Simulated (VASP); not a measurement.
# CaZn (P-6m2) in VASP: a series of runs

CaZn is run at these levels: LDA; tasks: single point.

All numbers are computed with VASP 6.6.1; they aren't measurements. Logs are shortened: lines on timing, memory, paths and dates and some standing lists are left out, and cuts for length are marked.

### Step 1. The cell of the first run

The structure is hexagonal, space group P-6m2 (No. 187). Conventional cell: a = 4.029 Å, b = 4.029 Å, c = 4.096 Å, α = 90.00°, β = 90.00°, γ = 120.00°. Within 4.1 Å of Ca (site symmetry -6m2) lie 6 Zn at 3.10 Å and 8 Ca at 4.03 to 4.10 Å. Zn (site symmetry -6m2) has 6 Ca at 3.10 Å and 8 Zn at 4.03 to 4.10 Å within 4.1 Å.

### Step 2. Single point, LDA

INCAR reads:

```
SYSTEM = CaZn
  ALGO = Fast
  EDIFF = 1E-6
  ENCUT = 520
  ISIF = 2
  ISMEAR = 0
  LASPH = .TRUE.
  LCHARG = .FALSE.
  LREAL = .FALSE.
  LWAVE = .FALSE.
  NBANDS = 18
  NELM = 100
  PREC = Accurate
  SIGMA = 0.15
```

KPOINTS reads:

```
k-points
0
G
  15 15 12
  0 0 0
```

POSCAR reads:

```
CaZn
1.0
    4.0285988337      0.0000000000      0.0000000000
   -2.0142994169      3.4888689317      0.0000000000
    0.0000000000      0.0000000000      4.0964667212
Ca Zn
1 1
Direct
    0.0000000000      0.0000000000      0.0000000000
    0.6666666667      0.3333333333      0.5000000000
```

Potentials or basis: VASP PAW LDA potentials, release 64 (Ca_sv, Zn).

Launch:

```sh
> cat potpaw_LDA.64/Ca_sv/POTCAR potpaw_LDA.64/Zn/POTCAR > POTCAR
> mpirun -np 1 vasp_std > vasp.out
```

OUTCAR:

```text
SYSTEM = CaZn
   EDIFF = 1E-6
   ENCUT = 520
   ISIF = 2
   ISMEAR = 0
   LASPH = .TRUE.
   LREAL = .FALSE.
   NELM = 100
   PREC = Accurate

 ion  position               nearest neighbor table
   1  0.000  0.000  0.000-   2 3.10   2 3.10   2 3.10   2 3.10   2 3.10   2 3.10
   2  0.667  0.333  0.500-   1 3.10   1 3.10   1 3.10   1 3.10   1 3.10   1 3.10

  LATTYP: Found a hexagonal cell.
 ALAT       =     4.0285988337
 C/A-ratio  =     1.0168465241

  Lattice vectors:

 A1 = (   4.0285988337,   0.0000000000,   0.0000000000)
 A2 = (  -2.0142994169,   3.4888689317,   0.0000000000)
 A3 = (   0.0000000000,   0.0000000000,   4.0964667212)

Analysis of symmetry for initial positions (statically):
=====================================================================
 Subroutine PRICEL returns:
 Original cell was already a primitive cell.

 Routine SETGRP: Setting up the symmetry group for a
 hexagonal supercell.

 Subroutine GETGRP returns: Found 12 space group operations
 (whereof 12 operations were pure point group operations)
 out of a pool of 24 trial point group operations.

The static configuration has the point symmetry D_3h.

Analysis of symmetry for dynamics (positions and initial velocities):
=====================================================================
 Subroutine PRICEL returns:
 Original cell was already a primitive cell.

 Routine SETGRP: Setting up the symmetry group for a
 hexagonal supercell.

 Subroutine GETGRP returns: Found 12 space group operations
 (whereof 12 operations were pure point group operations)
 out of a pool of 24 trial point group operations.

The dynamic configuration has the point symmetry D_3h.

 Subroutine INISYM returns: Found 12 space group operations
 (whereof 12 operations are pure point group operations),
 and found     1 'primitive' translations

----------------------------------------------------------------------------------------

                                     Primitive cell

  volume of cell :      57.5769

  direct lattice vectors                    reciprocal lattice vectors
     4.028598834  0.000000000  0.000000000     0.248225262  0.143312922  0.000000000
    -2.014299417  3.488868932  0.000000000     0.000000000  0.286625843  0.000000000
     0.000000000  0.000000000  4.096466721     0.000000000  0.000000000  0.244112809

  length of vectors
     4.028598834  4.028598834  4.096466721     0.286625843  0.286625843  0.244112809

  position of ions in fractional coordinates (direct lattice)
     0.000000000  0.000000000  0.000000000
     0.666666667  0.333333333  0.500000000

  ion indices of the primitive-cell ions
   primitive index   ion index
                 1           1
                 2           2

----------------------------------------------------------------------------------------

 KPOINTS: k-points

Automatic generation of k-mesh.
 Grid dimensions read from file:
 generate k-points for:   15   15   12

 Generating k-lattice:

  Cartesian coordinates                     Fractional coordinates (reciprocal lattice)
     0.016548351  0.009554195  0.000000000     0.066666667 -0.000000000  0.000000000
     0.000000000  0.019108390  0.000000000     0.000000000  0.066666667  0.000000000
     0.000000000  0.000000000  0.020342734     0.000000000  0.000000000  0.083333333

  Length of vectors
     0.019108390  0.019108390  0.020342734

  Shift w.r.t. Gamma in fractional coordinates (k-lattice)
     0.000000000  0.000000000  0.000000000

 Subroutine IBZKPT returns following result:
 ===========================================

 Found    189 irreducible k-points:

 Following reciprocal coordinates:
            Coordinates               Weight
  0.000000  0.000000  0.000000      1.000000
  0.066667 -0.000000  0.000000      6.000000
  0.133333 -0.000000  0.000000      6.000000
  0.200000 -0.000000  0.000000      6.000000
  0.266667 -0.000000  0.000000      6.000000
  0.333333 -0.000000  0.000000      6.000000
[... 16 lines left out ...]
  0.333333  0.200000  0.000000     12.000000
  0.400000  0.200000  0.000000      6.000000
 [... further k-points ...]
   k-points           NKPTS =    189   k-points in BZ     NKDIM =    189   number of bands    NBANDS=     18
   number of dos      NEDOS =    301   number of ions     NIONS =      2
   total plane-waves  NPLWV =  27000
   dimension x,y,z NGX =    30 NGY =   30 NGZ =   30
   dimension x,y,z NGXF=    60 NGYF=   60 NGZF=   60
   ions per type =               1   1
   NGX,Y,Z   is equivalent  to a cutoff of  12.38, 12.38, 12.17 a.u.
   NGXF,Y,Z  is equivalent  to a cutoff of  24.76, 24.76, 24.35 a.u.
 SYSTEM =  CaZn
   PREC   = accura    normal or accurate (medium, high low for compatibility)
   ISTART =      0    job   : 0-new  1-cont  2-samecut
   ICHARG =      2    charge: 1-file 2-atom 10-const
   ISPIN  =      1    spin polarized calculation?
   LNONCOLLINEAR =      F non collinear calculations
   LSORBIT =      F    spin-orbit coupling
   LASPH  =      T    aspherical Exc in radial PAW
   ENCUT  =  520.0 eV  38.22 Ry    6.18 a.u.   7.49  7.49  7.62*2*pi/ulx,y,z
   NELM   =    100;   NELMIN=  2; NELMDL= -5     # of ELM steps
   EDIFF  = 0.1E-05   stopping-criterion for ELM
   LREAL  =      F    real-space projection
   EDIFFG = 0.1E-04   stopping-criterion for IOM
   NSW    =      0    number of steps for IOM
   IBRION =     -1    ionic relax: 0-MD 1-quasi-New 2-CG
   NFREE  =      0    steps in history (QN), initial steepest desc. (CG)
   ISIF   =      2    stress and relaxation
   ISYM   =      2    0-nonsym 1-usesym 2-fastsym
   POTIM  = 0.5000    time-step for ionic-motion
   TEBEG  =    0.0;   TEEND  =   0.0 temperature during run
   PSTRESS=    0.0 pullay stress
   NELECT =      22.0000    total number of electrons
   NUPDOWN=      -1.0000    fix difference up-down
   EMIN   =  10.00;   EMAX   =-10.00  energy-range for DOS
   EFERMI =   0.00;   METHOD = LEGACY
   ISMEAR =     0;   SIGMA  =   0.15  broadening in eV -4-tet -1-fermi 0-gaus
   EFERMI_NEDOS =   21; number of points for ismear=-14 and -15
   IALGO  =     68    algorithm
   IMIX   =      4    mixing-type and parameters
     AMIX     =   0.40;   BMIX     =  1.00
     AMIX_MAG =   1.60;   BMIX_MAG =  1.00
  volume/ion in A,a.u.               =      28.79       194.27
  Fermi-wavevector in a.u.,A,eV,Ry     =   1.187954  2.244908 19.201020  1.411235
  Thomas-Fermi vector in A             =   2.324094
   LORBIT       =      0    0 simple, 1 ext, 2 COOP (PROOUT), +10 PAW based schemes
   GGA     = CA    functional components
   LHFCALC =     F    Hartree Fock is set to
   AEXX    =    0.0000 exact exchange contribution
   IVDW    =     0    specifies the selected vdW correction
   LEPSILON=     F    determine dielectric tensor
   LRPA    =     F    only Hartree local field effects (RPA)
 non-spin polarized calculation
 RMM-DIIS sequential band-by-band and
 Gauss-broadening in eV      SIGMA  =   0.15
  energy-cutoff  :      520.00
  volume of cell :       57.58
 maximum number of plane-waves:      1570
 NGX is ok and might be reduce to    30

 number of electron      22.0000012 magnetization

 Free energy of the ion-electron system (eV)
  ---------------------------------------------------
  ext. energy  EPLUGINS =         0.00000000
  ---------------------------------------------------
  free energy    TOTEN  =        -4.04746059 eV

  energy without entropy =       -4.03378456  energy(sigma->0) =       -4.04062257

 E-fermi :   1.6284     XC(G=0):  -9.0428

 val. band max:        1.6273728823   @ k =   0.2000   0.1333   0.2500
 cond. band min:       1.6305450939   @ k =   0.4000  -0.0000   0.5000
 fundamental gap:      0.0031722116
 Fermi energy:         1.6283666076

 k-point     1 :       0.0000    0.0000    0.0000
  band No.  band energies     occupation
      1     -39.3476      2.00000
      2     -20.6464      2.00000
      3     -20.6103      2.00000
      4     -20.6103      2.00000
      5      -5.6095      2.00000
      6      -5.5469      2.00000
[... 10 lines left out ...]
     17       8.1205      0.00000
     18       8.3667      0.00000

 k-point     2 :       0.0667   -0.0000    0.0000
  band No.  band energies     occupation
      1     -39.3473      2.00000
      2     -20.6460      2.00000
      3     -20.6143      2.00000
      4     -20.6112      2.00000
      5      -5.6077      2.00000
      6      -5.5484      2.00000
[... 10 lines left out ...]
     17       7.6580      0.00000
     18       8.1953      0.00000

 k-point     3 :       0.1333   -0.0000    0.0000
  band No.  band energies     occupation
      1     -39.3465      2.00000
      2     -20.6447      2.00000
      3     -20.6255      2.00000
      4     -20.6138      2.00000
      5      -5.6029      2.00000
      6      -5.5523      2.00000
[... 10 lines left out ...]
     17       7.0191      0.00000
     18       7.7824      0.00000

 k-point     4 :       0.2000   -0.0000    0.0000
  band No.  band energies     occupation
      1     -39.3452      2.00000
      2     -20.6427      2.00000
      3     -20.6420      2.00000
      4     -20.6177      2.00000
      5      -5.5974      2.00000
      6      -5.5573      2.00000
[... 375 lines left out ...]
      4     -20.6363      2.00000
      5      -5.5777      2.00000
      6      -5.5667      2.00000
[... 10 lines left out ...]
     17       6.1648      0.00000
     18       8.6032      0.00000

 k-point    23 :       0.3333    0.2000    0.0000
  band No.  band energies     occupation
      1     -39.3404      2.00000
      2     -20.6884      2.00000
      3     -20.6490      2.00000
      4     -20.6352      2.00000
      5      -5.5788      2.00000
      6      -5.5706      2.00000
[... 10 lines left out ...]
     17       6.0540      0.00000
     18       9.0408      0.00000

 k-point    24 :       0.4000    0.2000    0.0000
  band No.  band energies     occupation
      1     -39.3402      2.00000
      2     -20.6902      2.00000
      3     -20.6511      2.00000
      4     -20.6349      2.00000
      5      -5.5796      2.00000
      6      -5.5720      2.00000
[... 10 lines left out ...]
     17       5.9853      0.00000
     18       9.1904      0.00000

 [... further k-points ...]

------------------------ aborting loop because EDIFF is reached ----------------------------------------

  FORCE on cell =-STRESS in cart. coord.  units (eV):
  Direction    XX          YY          ZZ          XY          YZ          ZX
  --------------------------------------------------------------------------------------
  -------------------------------------------------------------------------------------
  Total       -1.0726029     -1.0726029     -1.1142349      0.0000000      0.0000000     -0.0000000
  in kB      -29.8470513    -29.8470513    -31.0055349      0.0000000      0.0000000     -0.0000000
  external PRESSURE =     -30.2332125 kB  Pullay stress =       0.0000000 kB

 VOLUME and BASIS-vectors are now :
 -----------------------------------------------------------------------------
  energy-cutoff  :      520.00
  volume of cell :       57.58
      direct lattice vectors                 reciprocal lattice vectors
     4.028598834  0.000000000  0.000000000     0.248225262  0.143312922  0.000000000
    -2.014299417  3.488868932  0.000000000     0.000000000  0.286625843  0.000000000
     0.000000000  0.000000000  4.096466721     0.000000000  0.000000000  0.244112809

 POSITION                                       TOTAL-FORCE (eV/Angst)
 -----------------------------------------------------------------------------------
      0.00000      0.00000      0.00000        -0.000000      0.000000      0.000000
      2.01430      1.16296      2.04823         0.000000     -0.000000      0.000000
 -----------------------------------------------------------------------------------
    total drift:                               -0.000000      0.000000      0.000000

  FREE ENERGIE OF THE ION-ELECTRON SYSTEM (eV)
  ---------------------------------------------------
  free  energy   TOTEN  =        -4.0474605917 eV

  energy  without entropy=       -4.0337845550  energy(sigma->0) =       -4.04062257
```

Wall time 89 s (1 thread of Intel Xeon 6975P-C (Granite Rapids), shared host); peak memory 0.3 GiB.

What came out:

```
Free energy            : -4.0475 eV
Pressure               : -3.0 GPa
Band gap on the k mesh : zero (bands 11 and 12 overlap by 1.88 eV)
```

Levels at points of the mesh, in eV from the Fermi level:
| k point | band 9 | band 10 | band 11 | band 12 | band 13 | band 14 |
| --- | --- | --- | --- | --- | --- | --- |
| (0.00, 0.00, 0.00) | -7.17 | -6.03 | 1.15 | 1.98 | 1.98 | 2.90 |
| (0.00, 0.00, 0.50) | -7.16 | -4.36 | -2.59 | 2.76 | 2.76 | 2.80 |

Caveat: the cell stands under tension.

(Continued in part 2 of 3.)
